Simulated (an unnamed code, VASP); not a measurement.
## Mg3Sb2: VASP beside the unnamed code

```
Sb Mg
1.0
     4.55125    0.00000    0.00000
    -2.27562    3.94150    0.00000
     0.00000    0.00000    7.19538
Sb Mg
2 3
Direct
  0.66667 0.33333 0.76500
  0.33333 0.66667 0.23500
  0.00000 0.00000 0.00000
  0.66667 0.33333 0.37000
  0.33333 0.66667 0.63000
```

Change from the starting cell: volume scaled by 0.98.

Alike in both runs: task single point; functional PBEsol; k mesh 7 × 7 × 4; occupations fermi-dirac, width 0.05 eV; no spin polarisation.

|  | VASP | unnamed code |
| --- | --- | --- |
| version | VASP 6.6.1 | unnamed code |
| potentials or method | VASP PAW PBE potentials, release 64 (Sb, Mg), cutoff 600 eV | all-electron LAPW, scalar-relativistic |

|  | VASP | unnamed code | unnamed code less VASP |
| --- | --- | --- | --- |
| gap on the k mesh at the Fermi level (eV) | 0.37 | 0.38 | +0.013 |
| least direct gap on the mesh (eV) | 1.23 | 1.22 | -0.008 |
| pressure (GPa) | 0.6 | 0.4 | -0.15 |
| traceless stress, the component that is largest in VASP (GPa) | 0.45 | 0.44 | -0.007 |
| rms of the force components (eV/Å) | 0.209 | 0.200 | -0.0093 |

VASP's potentials were made for PBE, not for PBEsol. Atom by atom the forces differ by 0.010 eV/Å (rms over components). The unnamed code ran all-electron here, and VASP with PAW potentials.

Spin-orbit coupling is off throughout.

Time and hardware:

|  | VASP | unnamed code |
| --- | --- | --- |
| wall time | not given | 7.5 s |
| run on | 1 core | 4 threads |
| processor | Intel Xeon Platinum 8175M (Skylake/Cascade Lake) | Arm Neoverse V1 |
| launch command | `mpirun -np 1 vasp_std > vasp.out` | `dft run input.yaml --threads 4 --pin off --max-ram 12288MiB --backend cpu --events-out ev --progress --plain --runs-dir out` |

Each run was timed once on a shared host, so it is rough. A run may also have computed things that aren't shown. The unnamed code was a development build.
